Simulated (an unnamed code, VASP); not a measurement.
# SnS in VASP and in the unnamed code

```
Sn S
1.0
    11.08891    0.00000    0.00000
     0.00000    3.96732    0.00000
     0.00000    0.00000    4.15540
Sn S
4 4
Direct
  0.11813 0.25000 0.09593
  0.38187 0.75000 0.59593
  0.61813 0.25000 0.40407
  0.88187 0.75000 0.90407
  0.85369 0.25000 0.47444
  0.64631 0.75000 0.97444
  0.35369 0.25000 0.02556
  0.14631 0.75000 0.52556
```

Change from the starting cell: volume scaled by 0.94, ions relaxed.

Alike in both runs: functional PBE; k mesh 4 × 11 × 10; occupations fermi-dirac, width 0.02 eV; no spin polarisation.

The unnamed code relaxed the structure, and its values are those at the end. VASP's run is a single point on that final structure, the one shown.

|  | VASP | unnamed code |
| --- | --- | --- |
| version | VASP 6.6.1 | unnamed code |
| potentials or method | VASP PAW PBE potentials, release 64 (Sn_d, S) | plane-wave PAW, scalar-relativistic |
| plane-wave cutoff (eV) | 500 | 420 |
| valence electrons in the cell | 80 | 80 |

|  | VASP | unnamed code | unnamed code less VASP |
| --- | --- | --- | --- |
| pressure (GPa) | 4.1 | 4.2 | +0.06 |
| rms of the force components (eV/Å) | 0.004 | 0.005 | +0.0014 |

The functional is the same, so the differences come from potentials, cutoffs and numerics. The unnamed code's warnings: stress scf threshold loose.

Time and hardware:

|  | VASP | unnamed code |
| --- | --- | --- |
| wall time | not given | 178 s |
| run on | 1 core | 1 thread |
| processor | virtual AMD Turin | Intel Xeon Platinum 8488C (Sapphire Rapids) |
| launch command | `mpirun -np 1 vasp_std > vasp.out` | `dft run input.yaml --threads 1 --pin off --max-ram 3072MiB --backend cpu --events-out ev --progress --plain --runs-dir out` |

Each time is that of a single run on a host shared with other jobs, which can slow it. The unnamed code's time covers its whole relaxation, of 5 steps. The unnamed code was a development build. These times show the scale of the cost.
